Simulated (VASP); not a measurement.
Here is a VASP 6.6.1 calculation.

INCAR

```
ALGO     = Normal         # electronic algorithm
EDIFF    = 1E-6           # SCF threshold, eV
ENCUT    = 750            # plane-wave cutoff, eV
GGA      = PE             # functional
GGA_COMPAT= F            
ISIF     = 2              # what is computed and relaxed
ISMEAR   = 0              # smearing method
LASPH    = T              # aspherical terms in the spheres
LCHARG   = F              # write CHGCAR
LREAL    = F              # projectors in reciprocal space
LWAVE    = F              # write WAVECAR
NBANDS   = 8              # bands
NELM     = 120            # most SCF steps
PREC     = Accurate       # precision mode
SIGMA    = 0.1            # smearing width, eV
```

KPOINTS

```
k-points
0
Gamma
  6 6 6
```

POSCAR

```
Li
1.0
    2.6246544800      0.0000000000      0.0000000000
    0.0000000000      2.6246544800      0.0000000000
    0.0000000000      0.0000000000      3.2984350600
Li
1
Direct
    0.5000000000      0.5000000000      0.5000000000
```

Potentials or basis: VASP PAW PBE potentials, release 64 (Li_sv).

The run is started by

```bash
$ cat potpaw_PBE.64/Li_sv/POTCAR > POTCAR
$ mpirun -np 1 vasp_std > vasp.out
```

Task: What does it give for the band gap on the k mesh?

Result: Zero (an odd number of electrons rules out a gap without spin polarisation).

Task: Estimate the pressure.

Result: -0.3 GPa.

Stress tensor (GPa, compression positive):
```
 3.30  0.00  0.00
 0.00  3.30  0.00
 0.00  0.00 -7.56
```

Caveat: the k points lie up to 0.40 Å⁻¹ apart, too coarse for converged energies and pressures of a metal.

Cost: the PBE single point behind this took 5.2 s of wall time on one MPI rank of Intel Xeon 8481C. The host was shared with other jobs, which can slow a run.
